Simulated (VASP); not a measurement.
# MgTe4 (Pm-3m) in VASP: single point with PBE

Aim: the single point of MgTe4 with PBE.

Everything below comes from runs of VASP 6.6.1. Logs are shortened: lines on timing, memory, paths and dates and some standing lists are left out, and cuts for length are marked.

## 1. The cell of the first run

It takes space group Pm-3m (No. 221, cubic). Conventional cell: a = 5.420 Å, b = 5.420 Å, c = 5.420 Å, α = 90.00°, β = 90.00°, γ = 90.00°. Mg (site symmetry m-3m) has 6 Te at 2.71 Å within 3.6 Å. Within 3.6 Å of Te (site symmetry 4/mmm) lie 2 Mg at 2.71 Å. Te (site symmetry m-3m) has 12 Te at 3.83 Å and 8 Mg at 4.69 Å within 5.0 Å.

## 2. Single point, PBE

INCAR reads:

```
  PREC = Accurate
  ENCUT = 600
  EDIFF = 1E-6
  ISMEAR = 0
  SIGMA = 0.1
  LREAL = F
  LASPH = T
  NELM = 120
  ALGO = Normal
  ISIF = 2
  LWAVE = F
  LCHARG = F
  GGA = PE
  NBANDS = 21
  GGA_COMPAT = F
```

KPOINTS reads:

```
Automatic mesh
0
Gamma
  8 8 8
  0.5 0.5 0.5
```

POSCAR reads:

```
MgTe4
1.0
    5.4200514434      0.0000000000      0.0000000000
    0.0000000000      5.4200514434      0.0000000000
    0.0000000000      0.0000000000      5.4200514434
Mg Te
1 4
Direct
    0.0000000000      0.0000000000      0.0000000000
    0.5000000000      0.0000000000      0.0000000000
    0.0000000000      0.5000000000      0.0000000000
    0.0000000000      0.0000000000      0.5000000000
    0.5000000000      0.5000000000      0.5000000000
```

Potentials or basis: VASP PAW PBE potentials, release 64 (Mg, Te).

The run is started by

```console
$ cat potpaw_PBE.64/Mg/POTCAR potpaw_PBE.64/Te/POTCAR > POTCAR
$ mpirun -np 1 vasp_std > vasp.out
```

OUTCAR:

```text
PREC = Accurate
   ENCUT = 600
   EDIFF = 1E-6
   ISMEAR = 0
   LREAL = F
   LASPH = T
   NELM = 120
   ISIF = 2
   GGA = PE

 ion  position               nearest neighbor table
   1  0.000  0.000  0.000-   2 2.71   3 2.71   4 2.71   4 2.71   3 2.71   2 2.71
   2  0.500  0.000  0.000-   1 2.71   1 2.71
   3  0.000  0.500  0.000-   1 2.71   1 2.71
   4  0.000  0.000  0.500-   1 2.71   1 2.71
   5  0.500  0.500  0.500-

  LATTYP: Found a simple cubic cell.
 ALAT       =     5.4200514434

  Lattice vectors:

 A1 = (   5.4200514434,   0.0000000000,   0.0000000000)
 A2 = (   0.0000000000,   5.4200514434,   0.0000000000)
 A3 = (   0.0000000000,   0.0000000000,   5.4200514434)

Analysis of symmetry for initial positions (statically):
=====================================================================
 Subroutine PRICEL returns:
 Original cell was already a primitive cell.

 Routine SETGRP: Setting up the symmetry group for a
 simple cubic supercell.

 Subroutine GETGRP returns: Found 48 space group operations
 (whereof 48 operations were pure point group operations)
 out of a pool of 48 trial point group operations.

The static configuration has the point symmetry O_h .

Analysis of symmetry for dynamics (positions and initial velocities):
=====================================================================
 Subroutine PRICEL returns:
 Original cell was already a primitive cell.

 Routine SETGRP: Setting up the symmetry group for a
 simple cubic supercell.

 Subroutine GETGRP returns: Found 48 space group operations
 (whereof 48 operations were pure point group operations)
 out of a pool of 48 trial point group operations.

The dynamic configuration has the point symmetry O_h .

 Subroutine INISYM returns: Found 48 space group operations
 (whereof 48 operations are pure point group operations),
 and found     1 'primitive' translations

----------------------------------------------------------------------------------------

                                     Primitive cell

  volume of cell :     159.2246

  direct lattice vectors                    reciprocal lattice vectors
     5.420051443  0.000000000  0.000000000     0.184500094  0.000000000  0.000000000
     0.000000000  5.420051443  0.000000000     0.000000000  0.184500094  0.000000000
[... 85 lines left out ...]
   NELM   =    120;   NELMIN=  2; NELMDL= -5     # of ELM steps
   EDIFF  = 0.1E-05   stopping-criterion for ELM
   LREAL  =      F    real-space projection
   EDIFFG = 0.1E-04   stopping-criterion for IOM
   NSW    =      0    number of steps for IOM
   IBRION =     -1    ionic relax: 0-MD 1-quasi-New 2-CG
   NFREE  =      0    steps in history (QN), initial steepest desc. (CG)
   ISIF   =      2    stress and relaxation
   ISYM   =      2    0-nonsym 1-usesym 2-fastsym
   POTIM  = 0.5000    time-step for ionic-motion
   TEBEG  =    0.0;   TEEND  =   0.0 temperature during run
   PSTRESS=    0.0 pullay stress
   NELECT =      26.0000    total number of electrons
   NUPDOWN=      -1.0000    fix difference up-down
   EMIN   =  10.00;   EMAX   =-10.00  energy-range for DOS
   EFERMI =   0.00;   METHOD = LEGACY
   ISMEAR =     0;   SIGMA  =   0.10  broadening in eV -4-tet -1-fermi 0-gaus
   EFERMI_NEDOS =   21; number of points for ismear=-14 and -15
   IALGO  =     38    algorithm
   IMIX   =      4    mixing-type and parameters
     AMIX     =   0.40;   BMIX     =  1.00
     AMIX_MAG =   1.60;   BMIX_MAG =  1.00
  volume/ion in A,a.u.               =      31.84       214.90
  Fermi-wavevector in a.u.,A,eV,Ry     =   0.894807  1.690939 10.893898  0.800679
  Thomas-Fermi vector in A             =   2.017059
   LORBIT       =      0    0 simple, 1 ext, 2 COOP (PROOUT), +10 PAW based schemes
   GGA     = PE    functional components
   LHFCALC =     F    Hartree Fock is set to
   AEXX    =    0.0000 exact exchange contribution
   IVDW    =     0    specifies the selected vdW correction
   LEPSILON=     F    determine dielectric tensor
   LRPA    =     F    only Hartree local field effects (RPA)
 non-spin polarized calculation
 Gauss-broadening in eV      SIGMA  =   0.10
  energy-cutoff  :      600.00
  volume of cell :      159.22
 maximum number of plane-waves:      5343
 NGX is ok and might be reduce to    48

 number of electron      25.9999999 magnetization

 Free energy of the ion-electron system (eV)
  ---------------------------------------------------
  ext. energy  EPLUGINS =         0.00000000
  ---------------------------------------------------
  free energy    TOTEN  =       -12.68462377 eV

  energy without entropy =      -12.66358928  energy(sigma->0) =      -12.67410653

 E-fermi :   4.6350     XC(G=0):  -9.0376

 val. band max:        4.6238580077   @ k =   0.4375   0.4375   0.3125
 cond. band min:       4.6488472542   @ k =   0.3125   0.3125   0.3125
 fundamental gap:      0.0249892465
 Fermi energy:         4.6350008275

 k-point     1 :       0.0625    0.0625    0.0625
  band No.  band energies     occupation
      1      -7.3386      2.00000
      2      -5.2678      2.00000
      3      -5.2678      2.00000
      4      -5.2643      2.00000
      5       0.6201      2.00000
      6       0.6902      2.00000
[... 469 lines left out ...]
     20      10.7490      0.00000
     21      11.4901      0.00000

------------------------ aborting loop because EDIFF is reached ----------------------------------------

  FORCE on cell =-STRESS in cart. coord.  units (eV):
  Direction    XX          YY          ZZ          XY          YZ          ZX
  --------------------------------------------------------------------------------------
  -------------------------------------------------------------------------------------
  Total        0.0289868      0.0289868      0.0289868     -0.0000000     -0.0000000      0.0000000
  in kB        0.2916762      0.2916762      0.2916762     -0.0000000     -0.0000000      0.0000000
  external PRESSURE =       0.2916762 kB  Pullay stress =       0.0000000 kB

 VOLUME and BASIS-vectors are now :
 -----------------------------------------------------------------------------
  energy-cutoff  :      600.00
  volume of cell :      159.22
      direct lattice vectors                 reciprocal lattice vectors
     5.420051443  0.000000000  0.000000000     0.184500094  0.000000000  0.000000000
     0.000000000  5.420051443  0.000000000     0.000000000  0.184500094  0.000000000
     0.000000000  0.000000000  5.420051443     0.000000000  0.000000000  0.184500094

 POSITION                                       TOTAL-FORCE (eV/Angst)
 -----------------------------------------------------------------------------------
      0.00000      0.00000      0.00000         0.000000      0.000000      0.000000
      2.71003      0.00000      0.00000         0.000000      0.000000      0.000000
      0.00000      2.71003      0.00000         0.000000      0.000000      0.000000
      0.00000      0.00000      2.71003         0.000000      0.000000      0.000000
      2.71003      2.71003      2.71003         0.000000      0.000000      0.000000
 -----------------------------------------------------------------------------------
    total drift:                               -0.000000     -0.000000      0.000000

  FREE ENERGIE OF THE ION-ELECTRON SYSTEM (eV)
  ---------------------------------------------------
  free  energy   TOTEN  =       -12.6846237710 eV

  energy  without entropy=      -12.6635892817  energy(sigma->0) =      -12.67410653
```

OSZICAR:

```text
N       E                     dE             d eps       ncg     rms          rms(c)
DAV:   1     0.118451442084E+03    0.11845E+03   -0.10396E+04   840   0.111E+03
DAV:   2    -0.370336030379E+01   -0.12215E+03   -0.11923E+03  1144   0.150E+02
DAV:   3    -0.126947677202E+02   -0.89914E+01   -0.89030E+01  1026   0.432E+01
DAV:   4    -0.128871978448E+02   -0.19243E+00   -0.19235E+00  1017   0.725E+00
DAV:   5    -0.128925679628E+02   -0.53701E-02   -0.53700E-02  1061   0.128E+00    0.682E+00
DAV:   6    -0.127426955312E+02    0.14987E+00   -0.17343E+00   980   0.298E+00    0.431E+00
DAV:   7    -0.126938869789E+02    0.48809E-01   -0.36505E-01   925   0.195E+00    0.288E+00
DAV:   8    -0.126856921679E+02    0.81948E-02   -0.80944E-02  1015   0.126E+00    0.343E-01
DAV:   9    -0.126849525499E+02    0.73962E-03   -0.75723E-03   940   0.371E-01    0.260E-01
DAV:  10    -0.126846269997E+02    0.32555E-03   -0.18934E-03  1005   0.183E-01    0.672E-02
DAV:  11    -0.126846270277E+02   -0.28054E-07   -0.11411E-04   965   0.511E-02    0.470E-02
DAV:  12    -0.126846235941E+02    0.34337E-05   -0.90803E-06  1020   0.154E-02    0.452E-03
DAV:  13    -0.126846237710E+02   -0.17696E-06   -0.10630E-06   630   0.455E-03
   1 F= -.12684624E+02 E0= -.12674107E+02  d E =-.210345E-01
```

stdout:

```text
POSCAR found type information on POSCAR MgTe
 POSCAR found :  2 types and       5 ions
 scaLAPACK will be used
 LDA part: xc-table for (Slater+PW92), standard interpolation
 POSCAR, INCAR and KPOINTS ok, starting setup
 FFT: planning ... GRIDC
 FFT: planning ... GRID_SOFT
 FFT: planning ... GRID
 WAVECAR not read
 entering main loop
```

Run time: 64 s. Hardware: 1 thread of Intel Xeon (Emerald Rapids), shared host; peak memory 0.35 GiB.

Results:

```
Free energy            : -12.6846 eV
Pressure               : 0.0 GPa
Band gap on the k mesh : zero (bands 13 and 14 overlap by 0.97 eV)
```

Levels at points of the mesh, in eV from the Fermi level:
```
           k point  band 10  band 11  band 12  band 13  band 14  band 15  band 16  band 17
(0.06, 0.06, 0.06)    -1.24    -0.67    -0.67    -0.53     1.07     1.40     1.40     2.10
```

Caveat: spin-orbit coupling is left out, which moves the levels of the heavy elements.

The gap in the log of VASP goes by the Fermi energy; the results here count the filled bands.